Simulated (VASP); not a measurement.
# HC5 in VASP: single point with PBE

Aim: the single point of HC5 with PBE.

Program: VASP 6.6.1. These are calculated values, not measurements. Logs are shortened: lines on timing, memory, paths and dates and some standing lists are left out, and cuts for length are marked.

## (1) The cell of the first run

The cell holds a slab with vacuum, 12 atoms: a = 2.525 Å, b = 2.525 Å, c = 25.044 Å, α = 90.00°, β = 90.00°, γ = 120.00°.

## (2) Single point, PBE

Contents of INCAR:

```
  PREC = Accurate
  ENCUT = 520
  EDIFF = 1E-6
  ISMEAR = 0
  SIGMA = 0.03
  LREAL = False
  LASPH = True
  NELM = 120
  ALGO = Normal
  ISIF = 2
  LWAVE = False
  LCHARG = True
  LDIPOL = True
  IDIPOL = 3
  DIPOL = 0.5 0.5 0.500
  GGA = PE
  LELF = True
  LVHAR = True
  LVACPOTAV = True
  NBANDS = 33
  GGA_COMPAT = False
  NELMDL = -8
```

Contents of KPOINTS:

```
regular mesh
0
Gamma
  12 12 1
```

Contents of POSCAR:

```
HC5
1.0
    2.5254914033      0.0000000000      0.0000000000
   -1.2627457518      2.1871397770      0.0000000000
    0.0000000000      0.0000000000     25.0437246968
C H
10 2
Direct
    1.0000000000      0.0000000000      0.3250315238
    0.6666670000      0.3333330000      0.3456184069
    0.6666670000      0.3333330000      0.4073710441
    0.3333330000      0.6666670000      0.4279539212
    0.3333330000      0.6666670000      0.4897105645
    0.0000000000      0.0000000000      0.5102934415
    0.0000000000      0.0000000000      0.5720460788
    0.6666670000      0.3333330000      0.5926329619
    0.6666670000      0.3333330000      0.6543855991
    0.3333330000      0.6666670000      0.6749684762
    0.3333330000      0.6666670000      0.7204888616
    1.0000000000      0.0000000000      0.2795111384
```

Potentials or basis: VASP PAW PBE potentials, release 64 (C, H).

The run is started by

```bash
$ cat potpaw_PBE.64/C/POTCAR potpaw_PBE.64/H/POTCAR > POTCAR
$ mpirun -np 1 vasp_std > vasp.out
```

OUTCAR:

```text
PREC = Accurate
   ENCUT = 520
   EDIFF = 1E-6
   ISMEAR = 0
   LREAL = False
   LASPH = True
   NELM = 120
   ISIF = 2
   GGA = PE
   NELMDL = -8

 ion  position               nearest neighbor table
   1  0.000  0.000  0.325-  12 1.14   2 1.55   2 1.55   2 1.55
   2  0.667  0.333  0.346-   3 1.55   1 1.55   1 1.55   1 1.55
   3  0.667  0.333  0.407-   2 1.55   4 1.55   4 1.55   4 1.55
   4  0.333  0.667  0.428-   3 1.55   3 1.55   3 1.55   5 1.55
   5  0.333  0.667  0.490-   6 1.55   6 1.55   6 1.55   4 1.55
   6  0.000  0.000  0.510-   7 1.55   5 1.55   5 1.55   5 1.55
   7  0.000  0.000  0.572-   6 1.55   8 1.55   8 1.55   8 1.55
   8  0.667  0.333  0.593-   9 1.55   7 1.55   7 1.55   7 1.55
   9  0.667  0.333  0.654-   8 1.55  10 1.55  10 1.55  10 1.55
  10  0.333  0.667  0.675-  11 1.14   9 1.55   9 1.55   9 1.55
  11  0.333  0.667  0.720-  10 1.14
  12  0.000  0.000  0.280-   1 1.14

  LATTYP: Found a hexagonal cell.
 ALAT       =     2.5254914033
 C/A-ratio  =     9.9163769332

  Lattice vectors:

 A1 = (   2.5254914033,   0.0000000000,   0.0000000000)
 A2 = (  -1.2627457518,   2.1871397770,   0.0000000000)
 A3 = (   0.0000000000,   0.0000000000,  25.0437246968)

Analysis of symmetry for initial positions (statically):
=====================================================================
 Subroutine PRICEL returns:
 Original cell was already a primitive cell.

 Routine SETGRP: Setting up the symmetry group for a
 hexagonal supercell.

 Subroutine GETGRP returns: Found 12 space group operations
 (whereof  6 operations were pure point group operations)
 out of a pool of 24 trial point group operations.

The static configuration has the point symmetry C_3v.
 The point group associated with its full space group is D_3d.

Analysis of symmetry for dynamics (positions and initial velocities):
=====================================================================
 Subroutine PRICEL returns:
 Original cell was already a primitive cell.

 Routine SETGRP: Setting up the symmetry group for a
 hexagonal supercell.

 Subroutine GETGRP returns: Found 12 space group operations
 (whereof  6 operations were pure point group operations)
 out of a pool of 24 trial point group operations.

The dynamic configuration has the point symmetry C_3v.
 The point group associated with its full space group is D_3d.

 Subroutine INISYM returns: Found 12 space group operations
 (whereof  6 operations are pure point group operations),
 and found     1 'primitive' translations

----------------------------------------------------------------------------------------

                                     Primitive cell

  volume of cell :     138.3316

  direct lattice vectors                    reciprocal lattice vectors
     2.525491403  0.000000000  0.000000000     0.395962544  0.228609083  0.000000000
    -1.262745752  2.187139777  0.000000000     0.000000000  0.457218149  0.000000000
     0.000000000  0.000000000 25.043724697     0.000000000  0.000000000  0.039930163

  length of vectors
     2.525491403  2.525491484 25.043724697     0.457218163  0.457218149  0.039930163

  position of ions in fractional coordinates (direct lattice)
     0.000000000  0.000000000  0.325031524
     0.666667000  0.333333000  0.345618407
     0.666667000  0.333333000  0.407371044
     0.333333000  0.666667000  0.427953921
     0.333333000  0.666667000  0.489710565
     0.000000000  0.000000000  0.510293441
     0.000000000  0.000000000  0.572046079
     0.666667000  0.333333000  0.592632962
     0.666667000  0.333333000  0.654385599
     0.333333000  0.666667000  0.674968476
     0.333333000  0.666667000  0.720488862
     0.000000000  0.000000000  0.279511138

  ion indices of the primitive-cell ions
   primitive index   ion index
                 1           1
                 2           2
                 3           3
                 4           4
                 5           5
                 6           6
                 7           7
                 8           8
                 9           9
                10          10
                11          11
                12          12

----------------------------------------------------------------------------------------

 KPOINTS: regular mesh

Automatic generation of k-mesh.
 Grid dimensions read from file:
 generate k-points for:   12   12    1

 Generating k-lattice:

  Cartesian coordinates                     Fractional coordinates (reciprocal lattice)
     0.032996879  0.019050757  0.000000000     0.083333333  0.000000000  0.000000000
     0.000000000  0.038101512  0.000000000     0.000000000  0.083333333  0.000000000
     0.000000000  0.000000000  0.039930163     0.000000000  0.000000000  1.000000000

  Length of vectors
     0.038101514  0.038101512  0.039930163

  Shift w.r.t. Gamma in fractional coordinates (k-lattice)
     0.000000000  0.000000000  0.000000000

 Subroutine IBZKPT returns following result:
 ===========================================

 Found     19 irreducible k-points:

 Following reciprocal coordinates:
            Coordinates               Weight
  0.000000  0.000000  0.000000      1.000000
  0.083333  0.000000  0.000000      6.000000
  0.166667  0.000000  0.000000      6.000000
  0.250000  0.000000  0.000000      6.000000
  0.333333  0.000000  0.000000      6.000000
  0.416667  0.000000  0.000000      6.000000
[... 11 lines left out ...]
  0.333333  0.250000  0.000000     12.000000
  0.333333  0.333333  0.000000      2.000000
   k-points           NKPTS =     19   k-points in BZ     NKDIM =     19   number of bands    NBANDS=     33
   number of dos      NEDOS =    301   number of ions     NIONS =     12
   total plane-waves  NPLWV =  76800
   dimension x,y,z NGX =    20 NGY =   20 NGZ =  192
   dimension x,y,z NGXF=    40 NGYF=   40 NGZF=  384
   ions per type =              10   2
   NGX,Y,Z   is equivalent  to a cutoff of  13.17, 13.17, 12.75 a.u.
   NGXF,Y,Z  is equivalent  to a cutoff of  26.33, 26.33, 25.49 a.u.
 SYSTEM =  unknown system
   PREC   = accura    normal or accurate (medium, high low for compatibility)
   ISTART =      0    job   : 0-new  1-cont  2-samecut
   ICHARG =      2    charge: 1-file 2-atom 10-const
   ISPIN  =      1    spin polarized calculation?
   LNONCOLLINEAR =      F non collinear calculations
   LSORBIT =      F    spin-orbit coupling
   LASPH  =      T    aspherical Exc in radial PAW
   ENCUT  =  520.0 eV  38.22 Ry    6.18 a.u.   4.70  4.70 46.56*2*pi/ulx,y,z
   NELM   =    120;   NELMIN=  2; NELMDL= -8     # of ELM steps
   EDIFF  = 0.1E-05   stopping-criterion for ELM
   LREAL  =      F    real-space projection
   EDIFFG = 0.1E-04   stopping-criterion for IOM
   NSW    =      0    number of steps for IOM
   IBRION =     -1    ionic relax: 0-MD 1-quasi-New 2-CG
   NFREE  =      0    steps in history (QN), initial steepest desc. (CG)
   ISIF   =      2    stress and relaxation
   ISYM   =      2    0-nonsym 1-usesym 2-fastsym
   POTIM  = 0.5000    time-step for ionic-motion
   TEBEG  =    0.0;   TEEND  =   0.0 temperature during run
   PSTRESS=    0.0 pullay stress
   NELECT =      42.0000    total number of electrons
   NUPDOWN=      -1.0000    fix difference up-down
   EMIN   =  10.00;   EMAX   =-10.00  energy-range for DOS
   EFERMI =   0.00;   METHOD = LEGACY
   ISMEAR =     0;   SIGMA  =   0.03  broadening in eV -4-tet -1-fermi 0-gaus
   EFERMI_NEDOS =   21; number of points for ismear=-14 and -15
   IALGO  =     38    algorithm
   IMIX   =      4    mixing-type and parameters
     AMIX     =   0.40;   BMIX     =  1.00
     AMIX_MAG =   1.60;   BMIX_MAG =  1.00
  volume/ion in A,a.u.               =      11.53        77.79
  Fermi-wavevector in a.u.,A,eV,Ry     =   1.100316  2.079296 16.472513  1.210696
  Thomas-Fermi vector in A             =   2.236725
   LORBIT       =      0    0 simple, 1 ext, 2 COOP (PROOUT), +10 PAW based schemes
   GGA     = PE    functional components
   LHFCALC =     F    Hartree Fock is set to
   AEXX    =    0.0000 exact exchange contribution
   IVDW    =     0    specifies the selected vdW correction
   LEPSILON=     F    determine dielectric tensor
   LRPA    =     F    only Hartree local field effects (RPA)
 non-spin polarized calculation
 Gauss-broadening in eV      SIGMA  =   0.03
  energy-cutoff  :      520.00
  volume of cell :      138.33
 maximum number of plane-waves:      3777
 NGX is ok and might be reduce to    20

 number of electron      42.0000001 magnetization

 dipolmoment           0.000000      0.000000     -0.001174 electrons x Angstroem

 Free energy of the ion-electron system (eV)
  ---------------------------------------------------
  ext. energy  EPLUGINS =         0.00000000
  ---------------------------------------------------
  free energy    TOTEN  =       -98.31927898 eV

  energy without entropy =      -98.31927898  energy(sigma->0) =      -98.31927898

 E-fermi :   2.0974     XC(G=0):  -6.5812

 val. band max:        1.9740823647   @ k =   0.0000   0.0000   0.0000
 cond. band min:       4.6670666768   @ k =   0.0000   0.0000   0.0000
 fundamental gap:      2.6929843121
 Fermi energy:         2.0974314729

 k-point     1 :       0.0000    0.0000    0.0000
  band No.  band energies     occupation
      1     -19.0117      2.00000
      2     -18.3135      2.00000
      3     -17.2308      2.00000
      4     -15.8346      2.00000
      5     -14.3273      2.00000
      6     -10.4939      2.00000
[... 25 lines left out ...]
     32       9.7104      0.00000
     33       9.9158      0.00000

 k-point     2 :       0.0833    0.0000    0.0000
  band No.  band energies     occupation
      1     -18.8415      2.00000
      2     -18.1445      2.00000
      3     -17.0640      2.00000
      4     -15.6715      2.00000
      5     -14.1708      2.00000
      6     -10.3404      2.00000
[... 25 lines left out ...]
     32       9.7391      0.00000
     33      10.1017      0.00000

 k-point     3 :       0.1667    0.0000    0.0000
  band No.  band energies     occupation
      1     -18.3328      2.00000
      2     -17.6394      2.00000
      3     -16.5658      2.00000
      4     -15.1851      2.00000
      5     -13.7039      2.00000
      6      -9.8948      2.00000
[... 25 lines left out ...]
     32      10.0910      0.00000
     33      10.3706      0.00000

 k-point     4 :       0.2500    0.0000    0.0000
  band No.  band energies     occupation
      1     -17.4921      2.00000
      2     -16.8055      2.00000
      3     -15.7445      2.00000
      4     -14.3854      2.00000
      5     -12.9385      2.00000
      6      -9.2317      2.00000
[... 493 lines left out ...]
     32      12.2791      0.00000
     33      12.9275      0.00000

 k-point    18 :       0.3333    0.2500    0.0000
  band No.  band energies     occupation
      1     -13.0992      2.00000
      2     -12.5585      2.00000
      3     -11.8846      2.00000
      4     -11.2537      2.00000
      5     -10.2797      2.00000
      6     -10.0382      2.00000
[... 25 lines left out ...]
     32      13.1241      0.00000
     33      13.2804      0.00000

 k-point    19 :       0.3333    0.3333    0.0000
  band No.  band energies     occupation
      1     -11.7954      2.00000
      2     -11.7855      2.00000
      3     -11.6939      2.00000
      4     -11.6113      2.00000
      5     -10.2402      2.00000
      6     -10.2080      2.00000
[... 25 lines left out ...]
     32      13.4859      0.00000
     33      14.1483      0.00000

------------------------ aborting loop because EDIFF is reached ----------------------------------------

  FORCE on cell =-STRESS in cart. coord.  units (eV):
  Direction    XX          YY          ZZ          XY          YZ          ZX
  --------------------------------------------------------------------------------------
  -------------------------------------------------------------------------------------
  Total        0.3086610      0.3086610     -2.9609043     -0.0000000      0.0000000      0.0000000
  in kB        3.5749578      3.5749580    -34.2936417     -0.0000001      0.0000000      0.0000000
  external PRESSURE =      -9.0479086 kB  Pullay stress =       0.0000000 kB

 VOLUME and BASIS-vectors are now :
 -----------------------------------------------------------------------------
  energy-cutoff  :      520.00
  volume of cell :      138.33
      direct lattice vectors                 reciprocal lattice vectors
     2.525491403  0.000000000  0.000000000     0.395962544  0.228609083  0.000000000
    -1.262745752  2.187139777  0.000000000     0.000000000  0.457218149  0.000000000
     0.000000000  0.000000000 25.043724697     0.000000000  0.000000000  0.039930163

 POSITION                                       TOTAL-FORCE (eV/Angst)
 -----------------------------------------------------------------------------------
      0.00000      0.00000      8.14000        -0.000000      0.000000      0.100260
      1.26275      0.72905      8.65557         0.000000      0.000000     -1.007064
      1.26275      0.72905     10.20209         0.000000     -0.000000      0.017521
     -0.00000      1.45809     10.71756        -0.000000      0.000000     -0.023709
     -0.00000      1.45809     12.26418        -0.000000     -0.000000      0.004999
      0.00000      0.00000     12.77965         0.000000      0.000000     -0.004999
      0.00000      0.00000     14.32616        -0.000000     -0.000000      0.023709
      1.26275      0.72905     14.84174        -0.000000      0.000000     -0.017521
      1.26275      0.72905     16.38825        -0.000000      0.000000      1.007064
     -0.00000      1.45809     16.90372         0.000000     -0.000000     -0.100260
     -0.00000      1.45809     18.04372         0.000000     -0.000000     -0.884087
      0.00000      0.00000      7.00000        -0.000000      0.000000      0.884087
 -----------------------------------------------------------------------------------
    total drift:                               -0.000225      0.000130     -0.223440

  FREE ENERGIE OF THE ION-ELECTRON SYSTEM (eV)
  ---------------------------------------------------
  free  energy   TOTEN  =       -98.3192789843 eV

  energy  without entropy=      -98.3192789843  energy(sigma->0) =      -98.31927898

 vacuum level on the upper side and lower side of the slab         5.532         5.570
```

Run time: 3.9 min. Hardware: 1 thread of Intel Xeon 8481C, shared host; peak memory 0.28 GiB.

Results:

```
Free energy            : -98.3193 eV
Largest force          : 1.007 eV/Å
Band gap on the k mesh : 2.69 eV
```

Forces on the atoms (eV/Å):
```
C    0.000  0.000  0.100
C    0.000  0.000 -1.007
C    0.000  0.000  0.018
C    0.000  0.000 -0.024
C    0.000  0.000  0.005
C    0.000  0.000 -0.005
C    0.000  0.000  0.024
C    0.000  0.000 -0.018
C    0.000  0.000  1.007
C    0.000  0.000 -0.100
H    0.000  0.000 -0.884
H    0.000  0.000  0.884
```

Levels at points of the mesh, in eV from the valence-band top:
| k point | band 18 | band 19 | band 20 | band 21 | band 22 | band 23 | band 24 | band 25 |
| --- | --- | --- | --- | --- | --- | --- | --- | --- |
| (0.00, 0.00, 0.00) | -0.56 | -0.56 | 0.00 | 0.00 | 2.69 | 2.78 | 3.96 | 4.77 |
| (0.50, 0.00, 0.00) | -4.11 | -3.53 | -3.00 | -2.84 | 5.08 | 5.31 | 5.70 | 6.45 |
